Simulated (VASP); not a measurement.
A run of VASP 6.6.1:

Contents of POSCAR:

```
SiO2
1.0
    5.2309213121      0.0000000000      0.0000000000
   -2.6154606560      4.5301107414      0.0000000000
    0.0000000000      0.0000000000      5.7026524934
Si O
3 6
Direct
    0.0000000000      0.5000000000      0.3333333333
    0.5000000000      0.5000000000      0.6666666667
    0.5000000000      0.0000000000      0.0000000000
    0.5743902265      0.7871951133      0.8333333333
    0.7871951133      0.5743902265      0.5000000000
    0.7871951133      0.2128048867      0.1666666667
    0.4256097735      0.2128048867      0.8333333333
    0.2128048867      0.4256097735      0.5000000000
    0.2128048867      0.7871951133      0.1666666667
```

INCAR.step1

```
ALGO = Normal ; EDIFF = 1E-4
ENCUT = 600 ; GGA = PE
ISMEAR = 0 ; LASPH = True
LCHARG = False ; LREAL = False
LWAVE = True ; NELM = 60
PREC = Accurate ; SIGMA = 0.02
```

File INCAR.step2:

```
ALGO = Normal ; EDIFF = 1E-7
EDIFFG = -0.01 ; ENCUT = 600
IBRION = 2 ; ISIF = 4
ISMEAR = 0 ; ISTART = 1
LASPH = True ; LCHARG = False
LMIXTAU = True ; LREAL = False
LWAVE = False ; METAGGA = R2SCAN
NELM = 60 ; NSW = 50
PREC = Accurate ; SIGMA = 0.02
```

The input KPOINTS:

```
k-points
0
Gamma
  6 6 4
```

Potentials or basis: VASP PAW PBE potentials, release 64 (Si, O).

The run is started by

```bash
$ cat potpaw_PBE.64/Si/POTCAR potpaw_PBE.64/O/POTCAR > POTCAR
$ cp INCAR.step1 INCAR
$ mpirun -np 1 vasp_std > vasp.out
$ cp INCAR.step2 INCAR
$ mpirun -np 1 vasp_std > vasp.out
```

Hardware: 1 thread of Intel(R) Xeon(R) 6975P-C (Granite Rapids), with other jobs on the host.

Task: Estimate the wall time of this run.

Result: Run time: 9.2 min on 1 thread of Intel(R) Xeon(R) 6975P-C (Granite Rapids), with other jobs on the host, peak memory 0.33 GiB. Counts: k points 21, ion steps 3.
